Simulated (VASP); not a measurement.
# PbSe (Fm-3m) in VASP: notebook

Runs on PbSe. Level: r2SCAN. Tasks: single point, relaxation of cell and atoms.

Everything below comes from runs of VASP 6.6.1. Logs are shortened: lines on timing, memory, paths and dates and some standing lists are left out, and cuts for length are marked.

## 1. The cell of the first run

It takes space group Fm-3m (No. 225, cubic). The conventional cell has a = 5.783 Å, b = 5.783 Å, c = 5.783 Å, α = 90.00°, β = 90.00°, γ = 90.00°. Within 3.8 Å of Pb (site symmetry m-3m) lie 6 Se at 2.89 Å. Within 3.8 Å of Se (site symmetry m-3m) lie 6 Pb at 2.89 Å.

## 2. Single point, r2SCAN

Contents of POSCAR:

```
PbSe
1.0
    2.8916438450      2.8916438450      0.0000000000
   -2.8916438450      2.8916438450      0.0000000000
    0.0000000000      2.8916438450      2.8916438450
Pb Se
1 1
Direct
    0.0000000000      0.0000000000      0.0000000000
    0.5000000000      0.5000000000      0.0000000000
```

Contents of INCAR.step1:

```
SYSTEM = PbSe
PREC = Accurate ; ENCUT = 550
ISMEAR = 0 ; SIGMA = 0.01
LREAL = .FALSE. ; LASPH = .TRUE.
NELM = 120 ; NBANDS = 17
GGA = PE ; ALGO = Normal
EDIFF = 1E-5 ; LWAVE = .TRUE.
LCHARG = .FALSE. ; GGA_COMPAT = .FALSE.
```

Contents of INCAR.step2:

```
SYSTEM = PbSe
PREC = Accurate ; ENCUT = 550
EDIFF = 1E-6 ; ISMEAR = 0
SIGMA = 0.01 ; LREAL = .FALSE.
LASPH = .TRUE. ; NELM = 120
ALGO = Normal ; ISIF = 2
LWAVE = .FALSE. ; LCHARG = .FALSE.
METAGGA = R2SCAN ; LMIXTAU = .TRUE.
NBANDS = 17 ; ISTART = 1
GGA_COMPAT = .FALSE.
```

Contents of KPOINTS:

```
regular mesh
0
G
  6 6 6
  0 0 0
```

Potentials or basis: VASP PAW PBE potentials, release 64 (Pb_d, Se).

On the command line:

```sh
$ cat potpaw_PBE.64/Pb_d/POTCAR potpaw_PBE.64/Se/POTCAR > POTCAR
$ cp INCAR.step1 INCAR
$ mpirun -np 1 vasp_std > vasp.out
$ cp INCAR.step2 INCAR
$ mpirun -np 1 vasp_std > vasp.out
```

OUTCAR:

```text
SYSTEM = PbSe
   PREC = Accurate
   ENCUT = 550
   EDIFF = 1E-6
   ISMEAR = 0
   LREAL = .FALSE.
   LASPH = .TRUE.
   NELM = 120
   ISIF = 2
   METAGGA = R2SCAN
   ISTART = 1

 ion  position               nearest neighbor table
   1  0.000  0.000  0.000-   2 2.89   2 2.89   2 2.89   2 2.89   2 2.89   2 2.89
   2  0.500  0.500  0.000-   1 2.89   1 2.89   1 2.89   1 2.89   1 2.89   1 2.89

  LATTYP: Found a face centered cubic cell.
 ALAT       =     5.7832876900

  Lattice vectors:

 A1 = (   0.0000000000,   2.8916438450,   2.8916438450)
 A2 = (   2.8916438450,   0.0000000000,   2.8916438450)
 A3 = (   2.8916438450,   2.8916438450,   0.0000000000)

Analysis of symmetry for initial positions (statically):
=====================================================================
 Subroutine PRICEL returns:
 Original cell was already a primitive cell.

 Routine SETGRP: Setting up the symmetry group for a
 face centered cubic supercell.

 Subroutine GETGRP returns: Found 48 space group operations
 (whereof 48 operations were pure point group operations)
 out of a pool of 48 trial point group operations.

The static configuration has the point symmetry O_h .

Analysis of symmetry for dynamics (positions and initial velocities):
=====================================================================
 Subroutine PRICEL returns:
 Original cell was already a primitive cell.

 Routine SETGRP: Setting up the symmetry group for a
 face centered cubic supercell.

 Subroutine GETGRP returns: Found 48 space group operations
 (whereof 48 operations were pure point group operations)
 out of a pool of 48 trial point group operations.

The dynamic configuration has the point symmetry O_h .

 Subroutine INISYM returns: Found 48 space group operations
 (whereof 48 operations are pure point group operations),
 and found     1 'primitive' translations

----------------------------------------------------------------------------------------

                                     Primitive cell

  volume of cell :      48.3576

  direct lattice vectors                    reciprocal lattice vectors
     2.891643845  2.891643845  0.000000000     0.172912027  0.172912027 -0.172912027
    -2.891643845  2.891643845  0.000000000    -0.172912027  0.172912027 -0.172912027
     0.000000000  2.891643845  2.891643845     0.000000000  0.000000000  0.345824055

  length of vectors
     4.089401943  4.089401943  4.089401943     0.299492417  0.299492417  0.345824055

  position of ions in fractional coordinates (direct lattice)
     0.000000000  0.000000000  0.000000000
     0.500000000  0.500000000  0.000000000

  ion indices of the primitive-cell ions
   primitive index   ion index
                 1           1
                 2           2

----------------------------------------------------------------------------------------

 KPOINTS: regular mesh

Automatic generation of k-mesh.
 Grid dimensions read from file:
 generate k-points for:    6    6    6

 Generating k-lattice:

  Cartesian coordinates                     Fractional coordinates (reciprocal lattice)
     0.028818671  0.028818671 -0.028818671     0.166666667  0.000000000  0.000000000
    -0.028818671  0.028818671 -0.028818671     0.000000000  0.166666667  0.000000000
     0.000000000  0.000000000  0.057637342     0.000000000  0.000000000  0.166666667

  Length of vectors
     0.049915403  0.049915403  0.057637342

  Shift w.r.t. Gamma in fractional coordinates (k-lattice)
     0.000000000  0.000000000  0.000000000

 Subroutine IBZKPT returns following result:
 ===========================================

 Found     16 irreducible k-points:

 Following reciprocal coordinates:
            Coordinates               Weight
  0.000000  0.000000  0.000000      1.000000
  0.166667  0.000000  0.000000      8.000000
  0.333333  0.000000  0.000000      8.000000
  0.500000  0.000000  0.000000      4.000000
  0.166667  0.166667  0.000000     12.000000
  0.333333  0.166667  0.000000     24.000000
[... 8 lines left out ...]
  0.500000  0.333333  0.166667     24.000000
  0.500000  0.500000  0.166667     12.000000
   k-points           NKPTS =     16   k-points in BZ     NKDIM =     16   number of bands    NBANDS=     17
   number of dos      NEDOS =    301   number of ions     NIONS =      2
   total plane-waves  NPLWV =  32768
   dimension x,y,z NGX =    32 NGY =   32 NGZ =   32
   dimension x,y,z NGXF=    64 NGYF=   64 NGZF=   64
   ions per type =               1   1
   NGX,Y,Z   is equivalent  to a cutoff of  13.01, 13.01, 13.01 a.u.
   NGXF,Y,Z  is equivalent  to a cutoff of  26.02, 26.02, 26.02 a.u.
 SYSTEM =  PbSe
   PREC   = accura    normal or accurate (medium, high low for compatibility)
   ISTART =      1    job   : 0-new  1-cont  2-samecut
   ICHARG =      0    charge: 1-file 2-atom 10-const
   ISPIN  =      1    spin polarized calculation?
   LNONCOLLINEAR =      F non collinear calculations
   LSORBIT =      F    spin-orbit coupling
   LASPH  =      T    aspherical Exc in radial PAW
   ENCUT  =  550.0 eV  40.42 Ry    6.36 a.u.   7.82  7.82  7.82*2*pi/ulx,y,z
   NELM   =    120;   NELMIN=  2; NELMDL=  0     # of ELM steps
   EDIFF  = 0.1E-05   stopping-criterion for ELM
   LREAL  =      F    real-space projection
[... 7 lines left out ...]
   TEBEG  =    0.0;   TEEND  =   0.0 temperature during run
   PSTRESS=    0.0 pullay stress
   NELECT =      20.0000    total number of electrons
   NUPDOWN=      -1.0000    fix difference up-down
   EMIN   =  10.00;   EMAX   =-10.00  energy-range for DOS
   EFERMI =   0.00;   METHOD = LEGACY
   ISMEAR =     0;   SIGMA  =   0.01  broadening in eV -4-tet -1-fermi 0-gaus
   EFERMI_NEDOS =   21; number of points for ismear=-14 and -15
   IALGO  =     38    algorithm
   IMIX   =      4    mixing-type and parameters
     AMIX     =   0.40;   BMIX     =  1.00
     AMIX_MAG =   1.60;   BMIX_MAG =  1.00
  volume/ion in A,a.u.               =      24.18       163.17
  Fermi-wavevector in a.u.,A,eV,Ry     =   1.219729  2.304954 20.241917  1.487739
  Thomas-Fermi vector in A             =   2.354971
   LORBIT       =      0    0 simple, 1 ext, 2 COOP (PROOUT), +10 PAW based schemes
   METAGGA = R2SCAN    functional components
   LHFCALC =     F    Hartree Fock is set to
   AEXX    =    0.0000 exact exchange contribution
   IVDW    =     0    specifies the selected vdW correction
   LEPSILON=     F    determine dielectric tensor
   LRPA    =     F    only Hartree local field effects (RPA)
 non-spin polarized calculation
 Gauss-broadening in eV      SIGMA  =   0.01
  energy-cutoff  :      550.00
  volume of cell :       48.36
 maximum number of plane-waves:      1430
   NGX = 15   NGY = 15   NGZ = 15

 number of electron      20.0000004 magnetization

 Free energy of the ion-electron system (eV)
  ---------------------------------------------------
  ext. energy  EPLUGINS =         0.00000000
  ---------------------------------------------------
  free energy    TOTEN  =       -71.50965876 eV

  energy without entropy =      -71.50965876  energy(sigma->0) =      -71.50965876

 E-fermi :   7.4563     XC(G=0): -10.9567

 val. band max:        7.3585722177   @ k =   0.5000   0.0000   0.0000
 cond. band min:       7.5280329734   @ k =   0.5000   0.0000   0.0000
 fundamental gap:      0.1694607558
 Fermi energy:         7.4563435342

 k-point     1 :       0.0000    0.0000    0.0000
  band No.  band energies     occupation
      1     -10.6314      2.00000
      2     -10.6314      2.00000
      3     -10.6196      2.00000
      4     -10.6196      2.00000
      5     -10.6196      2.00000
      6      -8.6113      2.00000
[... 9 lines left out ...]
     16      13.7806      0.00000
     17      15.3211      0.00000

 k-point     2 :       0.1667    0.0000    0.0000
  band No.  band energies     occupation
      1     -10.6448      2.00000
      2     -10.6448      2.00000
      3     -10.6192      2.00000
      4     -10.6051      2.00000
      5     -10.6051      2.00000
      6      -8.3256      2.00000
[... 9 lines left out ...]
     16      14.4766      0.00000
     17      17.7146      0.00000

 k-point     3 :       0.3333    0.0000    0.0000
  band No.  band energies     occupation
      1     -10.6740      2.00000
      2     -10.6740      2.00000
      3     -10.6202      2.00000
      4     -10.5732      2.00000
      5     -10.5732      2.00000
      6      -7.5860      2.00000
[... 9 lines left out ...]
     16      16.1027      0.00000
     17      20.7174      0.00000

 k-point     4 :       0.5000    0.0000    0.0000
  band No.  band energies     occupation
      1     -10.6887      2.00000
      2     -10.6887      2.00000
      3     -10.6214      2.00000
      4     -10.5571      2.00000
      5     -10.5571      2.00000
      6      -7.0450      2.00000
[... 9 lines left out ...]
     16      17.7574      0.00000
     17      18.4179      0.00000

 k-point     5 :       0.1667    0.1667    0.0000
  band No.  band energies     occupation
      1     -10.6693      2.00000
      2     -10.6656      2.00000
      3     -10.6168      2.00000
      4     -10.5962      2.00000
      5     -10.5844      2.00000
      6      -7.8601      2.00000
[... 9 lines left out ...]
     16      16.7679      0.00000
     17      17.6796      0.00000

 k-point     6 :       0.3333    0.1667    0.0000
  band No.  band energies     occupation
      1     -10.7256      2.00000
      2     -10.6760      2.00000
      3     -10.6092      2.00000
      4     -10.5751      2.00000
      5     -10.5691      2.00000
      6      -7.0747      2.00000
[... 9 lines left out ...]
     16      17.7197      0.00000
     17      19.3849      0.00000
[... 121 lines left out ...]
 k-point    13 :       0.5000    0.5000    0.0000
  band No.  band energies     occupation
      1     -10.9760      2.00000
      2     -10.6569      2.00000
      3     -10.5946      2.00000
      4     -10.5325      2.00000
      5     -10.5325      2.00000
      6      -6.2564      2.00000
[... 9 lines left out ...]
     16      20.5426      0.00000
     17      20.5426      0.00000

 k-point    14 :       0.3333    0.3333    0.1667
  band No.  band energies     occupation
      1     -10.8130      2.00000
      2     -10.6424      2.00000
      3     -10.6226      2.00000
      4     -10.5693      2.00000
      5     -10.5566      2.00000
      6      -6.8927      2.00000
[... 9 lines left out ...]
     16      18.1832      0.00000
     17      18.8751      0.00000

 k-point    15 :       0.5000    0.3333    0.1667
  band No.  band energies     occupation
      1     -10.8378      2.00000
      2     -10.6521      2.00000
      3     -10.5992      2.00000
      4     -10.5906      2.00000
      5     -10.5437      2.00000
      6      -6.4599      2.00000
[... 9 lines left out ...]
     16      19.2944      0.00000
     17      19.6934      0.00000

 k-point    16 :       0.5000    0.5000    0.1667
  band No.  band energies     occupation
      1     -10.9112      2.00000
      2     -10.6281      2.00000
      3     -10.6262      2.00000
      4     -10.5659      2.00000
      5     -10.5325      2.00000
      6      -6.2491      2.00000
[... 9 lines left out ...]
     16      20.2914      0.00000
     17      20.5248      0.00000

------------------------ aborting loop because EDIFF is reached ----------------------------------------

  FORCE on cell =-STRESS in cart. coord.  units (eV):
  Direction    XX          YY          ZZ          XY          YZ          ZX
  --------------------------------------------------------------------------------------
  -------------------------------------------------------------------------------------
  Total        4.5510288      4.5510288      4.5510288     -0.0000000      0.0000000      0.0000000
  in kB      150.7841753    150.7841753    150.7841753     -0.0000000      0.0000000      0.0000000
  external PRESSURE =     150.7841753 kB  Pullay stress =       0.0000000 kB

 VOLUME and BASIS-vectors are now :
 -----------------------------------------------------------------------------
  energy-cutoff  :      550.00
  volume of cell :       48.36
      direct lattice vectors                 reciprocal lattice vectors
     2.891643845  2.891643845  0.000000000     0.172912027  0.172912027 -0.172912027
    -2.891643845  2.891643845  0.000000000    -0.172912027  0.172912027 -0.172912027
     0.000000000  2.891643845  2.891643845     0.000000000  0.000000000  0.345824055

 POSITION                                       TOTAL-FORCE (eV/Angst)
 -----------------------------------------------------------------------------------
      0.00000      0.00000      0.00000        -0.000000     -0.000000      0.000000
      0.00000      2.89164      0.00000         0.000000      0.000000      0.000000
 -----------------------------------------------------------------------------------
    total drift:                                0.000000     -0.000000     -0.000000

  FREE ENERGIE OF THE ION-ELECTRON SYSTEM (eV)
  ---------------------------------------------------
  free  energy   TOTEN  =       -71.5096587620 eV

  energy  without entropy=      -71.5096587620  energy(sigma->0) =      -71.50965876
```

Run time: 40 s. Hardware: 1 thread of Intel Xeon 8481C, shared host; peak memory 0.19 GiB.

What came out:

* Free energy: -71.5097 eV
* Pressure: 15.1 GPa
* Band gap on the k mesh: 0.17 eV

Caveat: the cell stands under pressure; the PAW data sets were made with another functional, which shifts forces and pressure a little; spin-orbit coupling is left out, which moves the levels of the heavy elements. A k mesh can miss the band edges.

## 3. Single point, r2SCAN

This run uses another cell than the first one, of 28.42 Å³/atom.

Contents of POSCAR:

```
PbSe
1.0
    3.0517404019      3.0517404019      0.0000000000
   -3.0517404019      3.0517404019      0.0000000000
    0.0000000000      3.0517404019      3.0517404019
Pb Se
1 1
Direct
    0.0000000000      0.0000000000      0.0000000000
    0.5000000000      0.5000000000      0.0000000000
```

INCAR.step1 is that of step 2.

INCAR.step2 is that of step 2.

KPOINTS is that of step 2.

Potentials or basis: VASP PAW PBE potentials, release 64 (Pb_d, Se).

On the command line:

```sh
$ cat potpaw_PBE.64/Pb_d/POTCAR potpaw_PBE.64/Se/POTCAR > POTCAR
$ cp INCAR.step1 INCAR
$ mpirun -np 1 vasp_std > vasp.out
$ cp INCAR.step2 INCAR
$ mpirun -np 1 vasp_std > vasp.out
```

Run time: 81 s. Hardware: 1 thread of Intel Xeon (Emerald Rapids), shared host; peak memory 0.21 GiB.

The run converged. Its results:

```
Free energy            : -71.9280 eV
Pressure               : 2.0 GPa
Band gap on the k mesh : 0.55 eV
```

Levels at points of the mesh, in eV from the valence-band top:
| k point | band 6 | band 7 | band 8 | band 9 | band 10 | band 11 | band 12 | band 13 | band 14 | band 15 |
| --- | --- | --- | --- | --- | --- | --- | --- | --- | --- | --- |
| (0.00, 0.00, 0.00) | -14.24 | -6.35 | -2.09 | -2.09 | -2.09 | 5.05 | 5.05 | 5.05 | 6.92 | 6.92 |
| (0.50, 0.00, 0.00) | -13.12 | -9.13 | -1.66 | -1.66 | 0.00 | 0.55 | 1.88 | 1.88 | 9.09 | 10.66 |
| (0.50, 0.50, 0.00) | -12.71 | -7.58 | -5.25 | -3.47 | -3.47 | 3.97 | 6.02 | 6.02 | 6.50 | 11.83 |

Caveat: the PAW data sets were made with another functional, which shifts forces and pressure a little; spin-orbit coupling is left out, which moves the levels of the heavy elements. A k mesh can miss the band edges.

[end of part 1 of 2]
